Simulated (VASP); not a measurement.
# Ca (Fm-3m) in VASP: notebook

The runs below take Ca through single point, relaxation of cell and atoms, with PBEsol.

Program: VASP 6.6.1. These are calculated values, not measurements. Logs are shortened: lines on timing, memory, paths and dates and some standing lists are left out, and cuts for length are marked.

**1. The cell of the first run**

Symmetry: Fm-3m, No. 225, cubic system. Conventional cell: a = 5.459 Å, b = 5.459 Å, c = 5.459 Å, α = 90.00°, β = 90.00°, γ = 90.00°. Within 5.1 Å of Ca (site symmetry m-3m) lie 12 Ca at 3.86 Å.

**2. Single point, PBEsol**

File INCAR:

```
SYSTEM = Ca
PREC = Accurate
ENCUT = 500
EDIFF = 1E-6
ISMEAR = -1
SIGMA = 0.15
LREAL = .FALSE.
LASPH = .TRUE.
NELM = 120
ALGO = Normal
ISIF = 2
LWAVE = .FALSE.
LCHARG = .FALSE.
GGA = PS
NBANDS = 11
GGA_COMPAT = .FALSE.
```

File KPOINTS:

```
regular mesh
0
G
  16 16 16
  0 0 0
```

File POSCAR:

```
Ca
1.0
    0.0000000000      2.7297383931      2.7297383931
    2.7297383931      0.0000000000      2.7297383931
    2.7297383931      2.7297383931      0.0000000000
Ca
1
Direct
    0.0000000000      0.0000000000      0.0000000000
```

Potentials or basis: VASP PAW PBE potentials, release 64 (Ca_sv).

On the command line:

```
> cat potpaw_PBE.64/Ca_sv/POTCAR > POTCAR
> mpirun -np 1 vasp_std > vasp.out
```

OUTCAR:

```text
SYSTEM = Ca
   PREC = Accurate
   ENCUT = 500
   EDIFF = 1E-6
   ISMEAR = -1
   LREAL = .FALSE.
   LASPH = .TRUE.
   NELM = 120
   ISIF = 2
   GGA = PS

 ion  position               nearest neighbor table
   1  0.000  0.000  0.000-

  LATTYP: Found a face centered cubic cell.
 ALAT       =     5.4594767862

  Lattice vectors:

 A1 = (   0.0000000000,   2.7297383931,   2.7297383931)
 A2 = (   2.7297383931,   0.0000000000,   2.7297383931)
 A3 = (   2.7297383931,   2.7297383931,   0.0000000000)

Analysis of symmetry for initial positions (statically):
=====================================================================
 Subroutine PRICEL returns:
 Original cell was already a primitive cell.

 Routine SETGRP: Setting up the symmetry group for a
 face centered cubic supercell.

 Subroutine GETGRP returns: Found 48 space group operations
 (whereof 48 operations were pure point group operations)
 out of a pool of 48 trial point group operations.

The static configuration has the point symmetry O_h .

Analysis of symmetry for dynamics (positions and initial velocities):
=====================================================================
 Subroutine PRICEL returns:
 Original cell was already a primitive cell.

 Routine SETGRP: Setting up the symmetry group for a
 face centered cubic supercell.

 Subroutine GETGRP returns: Found 48 space group operations
 (whereof 48 operations were pure point group operations)
 out of a pool of 48 trial point group operations.

The dynamic configuration has the point symmetry O_h .

 Subroutine INISYM returns: Found 48 space group operations
 (whereof 48 operations are pure point group operations),
 and found     1 'primitive' translations

----------------------------------------------------------------------------------------

                                     Primitive cell

  volume of cell :      40.6811

  direct lattice vectors                    reciprocal lattice vectors
     0.000000000  2.729738393  2.729738393    -0.183167736  0.183167736  0.183167736
     2.729738393  0.000000000  2.729738393     0.183167736 -0.183167736  0.183167736
     2.729738393  2.729738393  0.000000000     0.183167736  0.183167736 -0.183167736

  length of vectors
     3.860433057  3.860433057  3.860433057     0.317255824  0.317255824  0.317255824

  position of ions in fractional coordinates (direct lattice)
     0.000000000  0.000000000  0.000000000

  ion indices of the primitive-cell ions
   primitive index   ion index
                 1           1

----------------------------------------------------------------------------------------

 KPOINTS: regular mesh

Automatic generation of k-mesh.
 Grid dimensions read from file:
 generate k-points for:   16   16   16

 Generating k-lattice:

  Cartesian coordinates                     Fractional coordinates (reciprocal lattice)
    -0.011447983  0.011447983  0.011447983     0.062500000  0.000000000  0.000000000
     0.011447983 -0.011447983  0.011447983     0.000000000  0.062500000  0.000000000
     0.011447983  0.011447983 -0.011447983     0.000000000  0.000000000  0.062500000

  Length of vectors
     0.019828489  0.019828489  0.019828489

  Shift w.r.t. Gamma in fractional coordinates (k-lattice)
     0.000000000  0.000000000  0.000000000

 Subroutine IBZKPT returns following result:
 ===========================================

 Found    145 irreducible k-points:

 Following reciprocal coordinates:
            Coordinates               Weight
  0.000000  0.000000  0.000000      1.000000
  0.062500  0.000000  0.000000      8.000000
  0.125000  0.000000  0.000000      8.000000
  0.187500  0.000000  0.000000      8.000000
  0.250000  0.000000  0.000000      8.000000
  0.312500  0.000000  0.000000      8.000000
[... 16 lines left out ...]
 -0.125000  0.062500  0.000000     24.000000
 -0.062500  0.062500  0.000000     12.000000
 [... further k-points ...]
   k-points           NKPTS =    145   k-points in BZ     NKDIM =    145   number of bands    NBANDS=     11
   number of dos      NEDOS =    301   number of ions     NIONS =      1
   total plane-waves  NPLWV =  21952
   dimension x,y,z NGX =    28 NGY =   28 NGZ =   28
   dimension x,y,z NGXF=    56 NGYF=   56 NGZF=   56
   ions per type =               1
   NGX,Y,Z   is equivalent  to a cutoff of  12.06, 12.06, 12.06 a.u.
   NGXF,Y,Z  is equivalent  to a cutoff of  24.12, 24.12, 24.12 a.u.
 SYSTEM =  Ca
   PREC   = accura    normal or accurate (medium, high low for compatibility)
   ISTART =      0    job   : 0-new  1-cont  2-samecut
   ICHARG =      2    charge: 1-file 2-atom 10-const
   ISPIN  =      1    spin polarized calculation?
   LNONCOLLINEAR =      F non collinear calculations
   LSORBIT =      F    spin-orbit coupling
   LASPH  =      T    aspherical Exc in radial PAW
   ENCUT  =  500.0 eV  36.75 Ry    6.06 a.u.   7.04  7.04  7.04*2*pi/ulx,y,z
   NELM   =    120;   NELMIN=  2; NELMDL= -5     # of ELM steps
   EDIFF  = 0.1E-05   stopping-criterion for ELM
   LREAL  =      F    real-space projection
   EDIFFG = 0.1E-04   stopping-criterion for IOM
   NSW    =      0    number of steps for IOM
   IBRION =     -1    ionic relax: 0-MD 1-quasi-New 2-CG
   NFREE  =      0    steps in history (QN), initial steepest desc. (CG)
   ISIF   =      2    stress and relaxation
   ISYM   =      2    0-nonsym 1-usesym 2-fastsym
   POTIM  = 0.5000    time-step for ionic-motion
   TEBEG  =    0.0;   TEEND  =   0.0 temperature during run
   PSTRESS=    0.0 pullay stress
   NELECT =      10.0000    total number of electrons
   NUPDOWN=      -1.0000    fix difference up-down
   EMIN   =  10.00;   EMAX   =-10.00  energy-range for DOS
   EFERMI =   0.00;   METHOD = LEGACY
   ISMEAR =    -1;   SIGMA  =   0.15  broadening in eV -4-tet -1-fermi 0-gaus
   EFERMI_NEDOS =   21; number of points for ismear=-14 and -15
   IALGO  =     38    algorithm
   IMIX   =      4    mixing-type and parameters
     AMIX     =   0.40;   BMIX     =  1.00
     AMIX_MAG =   1.60;   BMIX_MAG =  1.00
  volume/ion in A,a.u.               =      40.68       274.53
  Fermi-wavevector in a.u.,A,eV,Ry     =   1.025519  1.937950 14.309107  1.051690
  Thomas-Fermi vector in A             =   2.159364
   LORBIT       =      0    0 simple, 1 ext, 2 COOP (PROOUT), +10 PAW based schemes
   GGA     = PS    functional components
   LHFCALC =     F    Hartree Fock is set to
   AEXX    =    0.0000 exact exchange contribution
   IVDW    =     0    specifies the selected vdW correction
   LEPSILON=     F    determine dielectric tensor
   LRPA    =     F    only Hartree local field effects (RPA)
 non-spin polarized calculation
  energy-cutoff  :      500.00
  volume of cell :       40.68
 maximum number of plane-waves:      1056
   NGX = 15   NGY = 15   NGZ = 15

 number of electron      10.0000000 magnetization

 number of electron       9.9999997 magnetization

 Free energy of the ion-electron system (eV)
  ---------------------------------------------------
  ext. energy  EPLUGINS =         0.00000000
  ---------------------------------------------------
  free energy    TOTEN  =        -2.17946585 eV

  energy without entropy =       -2.09065913  energy(sigma->0) =       -2.13506249

 E-fermi :   2.0272     XC(G=0):  -7.9254

 val. band max:        2.0231759884   @ k =  -0.3750   0.3125   0.0625
 cond. band min:       2.0387044994   @ k =  -0.3125   0.3750   0.1250
 fundamental gap:      0.0155285110
 Fermi energy:         2.0272364838

 k-point     1 :       0.0000    0.0000    0.0000
  band No.  band energies     occupation
      1     -39.6996      2.00000
      2     -20.6878      2.00000
      3     -20.6878      2.00000
      4     -20.6878      2.00000
      5      -2.0627      2.00000
      6       4.4212      0.00000
      7       4.4212      0.00000
      8       4.4212      0.00000
      9       5.5514      0.00000
     10       5.5514      0.00000
     11      11.3232      0.00000

 k-point     2 :       0.0625    0.0000    0.0000
  band No.  band energies     occupation
      1     -39.6989      2.00000
      2     -20.6940      2.00000
      3     -20.6886      2.00000
      4     -20.6886      2.00000
      5      -1.9934      2.00000
      6       4.3446      0.00000
      7       4.4486      0.00000
      8       4.4486      0.00000
      9       5.5267      0.00000
     10       5.5267      0.00000
     11      11.4173      0.00000

 k-point     3 :       0.1250    0.0000    0.0000
  band No.  band energies     occupation
      1     -39.6971      2.00000
      2     -20.7118      2.00000
      3     -20.6910      2.00000
      4     -20.6910      2.00000
      5      -1.7885      2.00000
      6       4.1338      0.00000
      7       4.5164      0.00000
      8       4.5164      0.00000
      9       5.4745      0.00000
     10       5.4745      0.00000
     11      11.5168      0.00000

 k-point     4 :       0.1875    0.0000    0.0000
  band No.  band energies     occupation
      1     -39.6945      2.00000
      2     -20.7383      2.00000
      3     -20.6946      2.00000
      4     -20.6946      2.00000
      5      -1.4565      2.00000
      6       3.8301      0.00001
      7       4.5752      0.00000
      8       4.5752      0.00000
      9       5.4605      0.00000
     10       5.4605      0.00000
     11      10.6656      0.00000
[... 239 lines left out ...]
 k-point    22 :      -0.1875    0.0625    0.0000
  band No.  band energies     occupation
      1     -39.6930      2.00000
      2     -20.7497      2.00000
      3     -20.7019      2.00000
      4     -20.6944      2.00000
      5      -1.2620      2.00000
      6       3.6924      0.00003
      7       4.5221      0.00000
      8       4.6484      0.00000
      9       5.2957      0.00000
     10       5.6412      0.00000
     11      10.3623      0.00000

 k-point    23 :      -0.1250    0.0625    0.0000
  band No.  band energies     occupation
      1     -39.6958      2.00000
      2     -20.7224      2.00000
      3     -20.6970      2.00000
      4     -20.6910      2.00000
      5      -1.6318      2.00000
      6       3.9993      0.00000
      7       4.5221      0.00000
      8       4.5876      0.00000
      9       5.3236      0.00000
     10       5.5666      0.00000
     11      11.3460      0.00000

 k-point    24 :      -0.0625    0.0625    0.0000
  band No.  band energies     occupation
      1     -39.6979      2.00000
      2     -20.7028      2.00000
      3     -20.6923      2.00000
      4     -20.6889      2.00000
      5      -1.8790      2.00000
      6       4.2287      0.00000
      7       4.4806      0.00000
      8       4.4977      0.00000
      9       5.4306      0.00000
     10       5.5509      0.00000
     11      11.5477      0.00000

 [... further k-points ...]

------------------------ aborting loop because EDIFF is reached ----------------------------------------

  FORCE on cell =-STRESS in cart. coord.  units (eV):
  Direction    XX          YY          ZZ          XY          YZ          ZX
  --------------------------------------------------------------------------------------
  -------------------------------------------------------------------------------------
  Total       -0.0022990     -0.0022990     -0.0022990     -0.0000000      0.0000000      0.0000000
  in kB       -0.0905437     -0.0905437     -0.0905437     -0.0000000      0.0000000      0.0000000
  external PRESSURE =      -0.0905437 kB  Pullay stress =       0.0000000 kB

 VOLUME and BASIS-vectors are now :
 -----------------------------------------------------------------------------
  energy-cutoff  :      500.00
  volume of cell :       40.68
      direct lattice vectors                 reciprocal lattice vectors
     0.000000000  2.729738393  2.729738393    -0.183167736  0.183167736  0.183167736
     2.729738393  0.000000000  2.729738393     0.183167736 -0.183167736  0.183167736
     2.729738393  2.729738393  0.000000000     0.183167736  0.183167736 -0.183167736

 POSITION                                       TOTAL-FORCE (eV/Angst)
 -----------------------------------------------------------------------------------
      0.00000      0.00000      0.00000         0.000000     -0.000000     -0.000000
 -----------------------------------------------------------------------------------
    total drift:                               -0.000000     -0.000000     -0.000000

  FREE ENERGIE OF THE ION-ELECTRON SYSTEM (eV)
  ---------------------------------------------------
  free  energy   TOTEN  =        -2.1794658484 eV

  energy  without entropy=       -2.0906591316  energy(sigma->0) =       -2.13506249
```

Wall time 31 s (1 thread of Intel Xeon 8481C, shared host); peak memory 0.2 GiB.

Results:

| Quantity | Value |
| --- | --- |
| Free energy | -2.1795 eV |
| Pressure | 0.0 GPa |
| Band gap on the k mesh | zero (bands 5 and 6 overlap by 0.31 eV) |

Levels at points of the mesh, in eV from the Fermi level:
```
           k point  band 3  band 4  band 5  band 6  band 7  band 8
(0.00, 0.00, 0.00)  -22.72  -22.72   -4.09    2.39    2.39    2.39
(0.50, 0.00, 0.00)  -22.74  -22.74   -1.01   -0.12    2.28    2.28
(0.50, 0.50, 0.00)  -22.77  -22.77   -0.49    0.56    1.04    4.24
```

Caveat: the PAW data sets were made with another functional, which shifts forces and pressure a little.

**3. Relaxation of cell and atoms, PBEsol**

This run uses another cell than the first one, of 40.57 Å³/atom.

File INCAR:

```
SYSTEM = Ca
PREC = Accurate
ENCUT = 500
EDIFF = 1E-7
ISMEAR = -1
SIGMA = 0.15
LREAL = .False.
LASPH = .True.
NELM = 120
ALGO = Normal
ISIF = 3
LWAVE = .False.
LCHARG = .False.
GGA = PS
IBRION = 2
NSW = 80
EDIFFG = -0.001
GGA_COMPAT = .False.
NELMIN = 4
```

File KPOINTS:

```
Automatic mesh
0
Gamma
  16 16 16
  0 0 0
```

File POSCAR:

```
Ca
1.0
    0.0000000000      2.7273233671      2.7273233671
    2.7273233671      0.0000000000      2.7273233671
    2.7273233671      2.7273233671      0.0000000000
Ca
1
Direct
    0.0000000000      0.0000000000      0.0000000000
```

Potentials or basis: VASP PAW PBE potentials, release 64 (Ca_sv).

On the command line:

```
> cat potpaw_PBE.64/Ca_sv/POTCAR > POTCAR
> mpirun -np 1 vasp_std > vasp.out
```

It took 1.8 min on 1 thread of Intel Xeon 8481C, shared host; peak memory 0.2 GiB.

It converged, with:

```
Free energy                           : -2.1794 eV
Relaxed volume                        : 40.69 Å³/atom
Relaxed cell                          : a = 3.861 Å, b = 3.861 Å, c = 3.861 Å, α = 60.00°, β = 60.00°, γ = 60.00°
Space group after relaxing (to 0.1 Å) : Fm-3m (No. 225)
Energy gained by relaxing             : 0.0 meV/atom
Ionic steps                           : 4
Pressure after relaxing               : 0.0 GPa
Band gap on the k mesh                : zero (bands 5 and 6 overlap by 0.31 eV)
```

Final structure:
```
Ca
1.0
     0.00000    2.73003    2.73003
     2.73003    0.00000    2.73003
     2.73003    2.73003    0.00000
Ca
1
Cartesian
  0.0000 0.0000 0.0000
```

Levels at points of the mesh, in eV from the Fermi level:
```tsv
k point	band 3	band 4	band 5	band 6	band 7	band 8
(0.00, 0.00, 0.00)	-22.72	-22.72	-4.09	2.39	2.39	2.39
(0.50, 0.00, 0.00)	-22.74	-22.74	-1.01	-0.12	2.27	2.27
(0.50, 0.50, 0.00)	-22.77	-22.77	-0.48	0.56	1.04	4.24
```

Caveat: the PAW data sets were made with another functional, which shifts forces and pressure a little.
